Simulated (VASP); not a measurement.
# TiWSe2S2 (an interface model) in VASP: single point with PBEsol+D4

Aim: the single point of TiWSe2S2 (an interface model) with PBEsol+D4.

Everything below comes from runs of VASP 6.6.1. Logs are shortened: lines on timing, memory, paths and dates and some standing lists are left out, and cuts for length are marked.

### 1 The cell of the first run

The cell holds layers of an interface, 6 atoms: a = 3.294 Å, b = 3.294 Å, c = 24.420 Å, α = 90.00°, β = 90.00°, γ = 120.00°.

### 2 Single point, PBEsol+D4

INCAR

```
SYSTEM = TiWSe2S2
PREC = Accurate
ENCUT = 400
EDIFF = 1E-6
ISMEAR = 0
SIGMA = 0.04
LREAL = .False.
LASPH = .True.
NELM = 120
ALGO = Normal
ISIF = 2
LWAVE = .False.
LCHARG = .True.
LDIPOL = .True.
IDIPOL = 3
DIPOL = 0.5 0.5 0.505
GGA = PS
IVDW = 13
LELF = .True.
LVHAR = .True.
LVACPOTAV = .True.
NBANDS = 34
GGA_COMPAT = .False.
NELMDL = -8
```

KPOINTS

```
regular mesh
0
Gamma
  12 12 1
  0 0 0
```

POSCAR

```
TiWSe2S2
1.0
    3.2936231415      0.0000000000      0.0000000000
   -1.6468115707      2.8523613110      0.0000000000
    0.0000000000      0.0000000000     24.4200000000
Se W S Ti
2 1 2 1
Direct
    0.6666666667      0.3333333333      0.3135758533
    0.6666666667      0.3333333333      0.4497344227
    0.3333333333      0.6666666667      0.3816264481
    0.3333333333      0.6666666667      0.5694024109
    0.0000000000      0.0000000000      0.6877271217
    0.6666666667      0.3333333333      0.6286462740
```

Potentials or basis: VASP PAW PBE potentials, release 64 (Se, W_sv, S, Ti_sv).

Launch:

```sh
> cat potpaw_PBE.64/Se/POTCAR potpaw_PBE.64/W_sv/POTCAR potpaw_PBE.64/S/POTCAR potpaw_PBE.64/Ti_sv/POTCAR > POTCAR
> mpirun -np 1 vasp_std > vasp.out
```

OUTCAR:

```text
SYSTEM = TiWSe2S2
   PREC = Accurate
   ENCUT = 400
   EDIFF = 1E-6
   ISMEAR = 0
   LREAL = .False.
   LASPH = .True.
   NELM = 120
   ISIF = 2
   GGA = PS
   IVDW = 13
   NELMDL = -8

 ion  position               nearest neighbor table
   1  0.667  0.333  0.314-   3 2.53   3 2.53   3 2.53
   2  0.667  0.333  0.450-   3 2.53   3 2.53   3 2.53
   3  0.333  0.667  0.382-   1 2.53   1 2.53   1 2.53   2 2.53   2 2.53   2 2.53
   4  0.333  0.667  0.569-   6 2.39   6 2.39   6 2.39
   5  0.000  0.000  0.688-   6 2.39   6 2.39   6 2.39
   6  0.667  0.333  0.629-   5 2.39   5 2.39   5 2.39   4 2.39   4 2.39   4 2.39

  LATTYP: Found a hexagonal cell.
 ALAT       =     3.2936231415
 C/A-ratio  =     7.4143273079

  Lattice vectors:

 A1 = (   3.2936231415,   0.0000000000,   0.0000000000)
 A2 = (  -1.6468115707,   2.8523613110,   0.0000000000)
 A3 = (   0.0000000000,   0.0000000000,  24.4200000000)

Analysis of symmetry for initial positions (statically):
=====================================================================
 Subroutine PRICEL returns:
 Original cell was already a primitive cell.

 Routine SETGRP: Setting up the symmetry group for a
 hexagonal supercell.

 Subroutine GETGRP returns: Found  6 space group operations
 (whereof  6 operations were pure point group operations)
 out of a pool of 24 trial point group operations.

The static configuration has the point symmetry C_3v.

Analysis of symmetry for dynamics (positions and initial velocities):
=====================================================================
 Subroutine PRICEL returns:
 Original cell was already a primitive cell.

 Routine SETGRP: Setting up the symmetry group for a
 hexagonal supercell.

 Subroutine GETGRP returns: Found  6 space group operations
 (whereof  6 operations were pure point group operations)
 out of a pool of 24 trial point group operations.

The dynamic configuration has the point symmetry C_3v.

 Subroutine INISYM returns: Found  6 space group operations
 (whereof  6 operations are pure point group operations),
 and found     1 'primitive' translations

----------------------------------------------------------------------------------------

                                     Primitive cell

  volume of cell :     229.4162

  direct lattice vectors                    reciprocal lattice vectors
     3.293623141  0.000000000  0.000000000     0.303617007  0.175293361  0.000000000
    -1.646811571  2.852361311  0.000000000     0.000000000  0.350586721  0.000000000
     0.000000000  0.000000000 24.420000000     0.000000000  0.000000000  0.040950041

  length of vectors
     3.293623141  3.293623141 24.420000000     0.350586721  0.350586721  0.040950041

  position of ions in fractional coordinates (direct lattice)
     0.666666667  0.333333333  0.313575853
     0.666666667  0.333333333  0.449734423
     0.333333333  0.666666667  0.381626448
     0.333333333  0.666666667  0.569402411
     0.000000000  0.000000000  0.687727122
     0.666666667  0.333333333  0.628646274

  ion indices of the primitive-cell ions
   primitive index   ion index
                 1           1
                 2           2
                 3           3
                 4           4
                 5           5
                 6           6

----------------------------------------------------------------------------------------

 KPOINTS: regular mesh

Automatic generation of k-mesh.
 Grid dimensions read from file:
 generate k-points for:   12   12    1

 Generating k-lattice:

  Cartesian coordinates                     Fractional coordinates (reciprocal lattice)
     0.025301417  0.014607780  0.000000000     0.083333333  0.000000000  0.000000000
     0.000000000  0.029215560  0.000000000     0.000000000  0.083333333  0.000000000
     0.000000000  0.000000000  0.040950041     0.000000000  0.000000000  1.000000000

  Length of vectors
     0.029215560  0.029215560  0.040950041

  Shift w.r.t. Gamma in fractional coordinates (k-lattice)
     0.000000000  0.000000000  0.000000000

 Subroutine IBZKPT returns following result:
 ===========================================

 Found     19 irreducible k-points:

 Following reciprocal coordinates:
            Coordinates               Weight
  0.000000  0.000000  0.000000      1.000000
  0.083333  0.000000  0.000000      6.000000
  0.166667  0.000000  0.000000      6.000000
  0.250000  0.000000  0.000000      6.000000
  0.333333  0.000000  0.000000      6.000000
  0.416667  0.000000  0.000000      6.000000
[... 11 lines left out ...]
  0.333333  0.250000  0.000000     12.000000
  0.333333  0.333333  0.000000      2.000000
   k-points           NKPTS =     19   k-points in BZ     NKDIM =     19   number of bands    NBANDS=     34
   number of dos      NEDOS =    301   number of ions     NIONS =      6
   total plane-waves  NPLWV =  92160
   dimension x,y,z NGX =    24 NGY =   24 NGZ =  160
   dimension x,y,z NGXF=    48 NGYF=   48 NGZF=  320
   ions per type =               2   1   2   1
   NGX,Y,Z   is equivalent  to a cutoff of  12.11, 12.11, 10.89 a.u.
   NGXF,Y,Z  is equivalent  to a cutoff of  24.23, 24.23, 21.78 a.u.
 SYSTEM =  TiWSe2S2
   PREC   = accura    normal or accurate (medium, high low for compatibility)
   ISTART =      0    job   : 0-new  1-cont  2-samecut
   ICHARG =      2    charge: 1-file 2-atom 10-const
   ISPIN  =      1    spin polarized calculation?
   LNONCOLLINEAR =      F non collinear calculations
   LSORBIT =      F    spin-orbit coupling
   LASPH  =      T    aspherical Exc in radial PAW
   ENCUT  =  400.0 eV  29.40 Ry    5.42 a.u.   5.37  5.37 39.82*2*pi/ulx,y,z
   NELM   =    120;   NELMIN=  2; NELMDL= -8     # of ELM steps
   EDIFF  = 0.1E-05   stopping-criterion for ELM
   LREAL  =      F    real-space projection
   EDIFFG = 0.1E-04   stopping-criterion for IOM
   NSW    =      0    number of steps for IOM
   IBRION =     -1    ionic relax: 0-MD 1-quasi-New 2-CG
   NFREE  =      0    steps in history (QN), initial steepest desc. (CG)
   ISIF   =      2    stress and relaxation
   ISYM   =      2    0-nonsym 1-usesym 2-fastsym
   POTIM  = 0.5000    time-step for ionic-motion
   TEBEG  =    0.0;   TEEND  =   0.0 temperature during run
   PSTRESS=    0.0 pullay stress
   NELECT =      50.0000    total number of electrons
   NUPDOWN=      -1.0000    fix difference up-down
   EMIN   =  10.00;   EMAX   =-10.00  energy-range for DOS
   EFERMI =   0.00;   METHOD = LEGACY
   ISMEAR =     0;   SIGMA  =   0.04  broadening in eV -4-tet -1-fermi 0-gaus
   EFERMI_NEDOS =   21; number of points for ismear=-14 and -15
   IALGO  =     38    algorithm
   IMIX   =      4    mixing-type and parameters
     AMIX     =   0.40;   BMIX     =  1.00
     AMIX_MAG =   1.60;   BMIX_MAG =  1.00
  volume/ion in A,a.u.               =      38.24       258.03
  Fermi-wavevector in a.u.,A,eV,Ry     =   0.985198  1.861754 13.206017  0.970615
  Thomas-Fermi vector in A             =   2.116487
   LORBIT       =      0    0 simple, 1 ext, 2 COOP (PROOUT), +10 PAW based schemes
   GGA     = PS    functional components
   LHFCALC =     F    Hartree Fock is set to
   AEXX    =    0.0000 exact exchange contribution
   IVDW    =    13    specifies the selected vdW correction
   LEPSILON=     F    determine dielectric tensor
   LRPA    =     F    only Hartree local field effects (RPA)
 non-spin polarized calculation
 Gauss-broadening in eV      SIGMA  =   0.04
  energy-cutoff  :      400.00
  volume of cell :      229.42
 maximum number of plane-waves:      4213
 NGX is ok and might be reduce to    24
   NGX = 11   NGY = 11   NGZ = 79

 dipolmoment           0.000000      0.000000     -0.028555 electrons x Angstroem

 number of electron      49.9999997 magnetization

 dipolmoment           0.000000      0.000000      0.028736 electrons x Angstroem

 Free energy of the ion-electron system (eV)
  ---------------------------------------------------
  ext. energy  EPLUGINS =         0.00000000
  ---------------------------------------------------
  free energy    TOTEN  =       -44.31389523 eV

  energy without entropy =      -44.31274983  energy(sigma->0) =      -44.31332253

 E-fermi :   0.1910     XC(G=0):  -5.7630

 val. band max:        0.1614470755   @ k =   0.5000   0.0000   0.0000
 cond. band min:       0.2067852332   @ k =   0.3333   0.3333   0.0000
 fundamental gap:      0.0453381577
 Fermi energy:         0.1909574625

 k-point     1 :       0.0000    0.0000    0.0000
  band No.  band energies     occupation
      1     -73.7442      2.00000
      2     -56.9225      2.00000
      3     -37.9874      2.00000
      4     -37.8698      2.00000
      5     -37.8698      2.00000
      6     -33.2861      2.00000
[... 26 lines left out ...]
     33       4.1497      0.00000
     34       4.1497      0.00000

 k-point     2 :       0.0833    0.0000    0.0000
  band No.  band energies     occupation
      1     -73.7435      2.00000
      2     -56.9212      2.00000
      3     -37.9844      2.00000
      4     -37.8856      2.00000
      5     -37.8735      2.00000
      6     -33.2835      2.00000
[... 26 lines left out ...]
     33       3.8326      0.00000
     34       4.0820      0.00000

 k-point     3 :       0.1667    0.0000    0.0000
  band No.  band energies     occupation
      1     -73.7416      2.00000
      2     -56.9175      2.00000
      3     -37.9761      2.00000
      4     -37.9287      2.00000
      5     -37.8836      2.00000
      6     -33.2763      2.00000
[... 26 lines left out ...]
     33       3.8023      0.00000
     34       3.9936      0.00000
[... 519 lines left out ...]
 k-point    18 :       0.3333    0.2500    0.0000
  band No.  band energies     occupation
      1     -73.7330      2.00000
      2     -56.9006      2.00000
      3     -38.0619      2.00000
      4     -37.9916      2.00000
      5     -37.9377      2.00000
      6     -33.3720      2.00000
[... 26 lines left out ...]
     33       4.2362      0.00000
     34       5.0676      0.00000

 k-point    19 :       0.3333    0.3333    0.0000
  band No.  band energies     occupation
      1     -73.7327      2.00000
      2     -56.8999      2.00000
      3     -38.0441      2.00000
      4     -38.0191      2.00000
      5     -37.9362      2.00000
      6     -33.3482      2.00000
[... 26 lines left out ...]
     33       3.8663      0.00000
     34       5.2270      0.00000

------------------------ aborting loop because EDIFF is reached ----------------------------------------

  DFT-D4 for vdW energy calculation

  Edisp (eV):   -1.15564

  FORCE on cell =-STRESS in cart. coord.  units (eV):
  Direction    XX          YY          ZZ          XY          YZ          ZX
  --------------------------------------------------------------------------------------
  -------------------------------------------------------------------------------------
  Total      -0.44945    -0.44945     0.12499    -0.00000     0.00000     0.00000
  in kB      -3.13884    -3.13884     0.87288    -0.00000     0.00000     0.00000
  external pressure =       -1.80 kB  Pullay stress =        0.00 kB

 VOLUME and BASIS-vectors are now :
 -----------------------------------------------------------------------------
  energy-cutoff  :      400.00
  volume of cell :      229.42
      direct lattice vectors                 reciprocal lattice vectors
     3.293623141  0.000000000  0.000000000     0.303617007  0.175293361  0.000000000
    -1.646811571  2.852361311  0.000000000     0.000000000  0.350586721  0.000000000
     0.000000000  0.000000000 24.420000000     0.000000000  0.000000000  0.040950041

 POSITION                                       TOTAL-FORCE (eV/Angst)
 -----------------------------------------------------------------------------------
      1.64681      0.95079      7.65752        -0.000000      0.000000     -0.058798
      1.64681      0.95079     10.98251        -0.000000     -0.000000      0.059531
     -0.00000      1.90157      9.31932         0.000000     -0.000000      0.000181
     -0.00000      1.90157     13.90481        -0.000000      0.000000     -0.023597
      0.00000      0.00000     16.79430        -0.000000      0.000000      0.023149
      1.64681      0.95079     15.35154         0.000000     -0.000000     -0.000467
 -----------------------------------------------------------------------------------
    total drift:                               -0.000000     -0.000000     -0.000964

  FREE ENERGIE OF THE ION-ELECTRON SYSTEM (eV)
  ---------------------------------------------------
  free  energy   TOTEN  =       -45.4695349382 eV

  energy  without entropy=      -45.4683895351  energy(sigma->0) =      -45.46896224

 vacuum level on the upper side and lower side of the slab         5.954         5.400
```

Run time: 5 min. Hardware: 1 thread of Intel Xeon 8481C, shared host; peak memory 0.36 GiB.

Results:

* Free energy: -45.4695 eV
* Largest force: 0.060 eV/Å
* Band gap on the k mesh: zero (bands 25 and 26 overlap by 0.37 eV)
* Dispersion energy per atom: -0.193 eV

Forces on the atoms (eV/Å):
```
Se   0.000  0.000 -0.059
Se   0.000  0.000  0.060
W    0.000  0.000  0.000
S    0.000  0.000 -0.024
S    0.000  0.000  0.023
Ti   0.000  0.000  0.000
```

Caveat: the PAW data sets were made with another functional, which shifts forces and pressure a little; spin-orbit coupling is left out, which moves the levels of the heavy elements.

The gap in the log of VASP goes by the Fermi energy; the results here count the filled bands.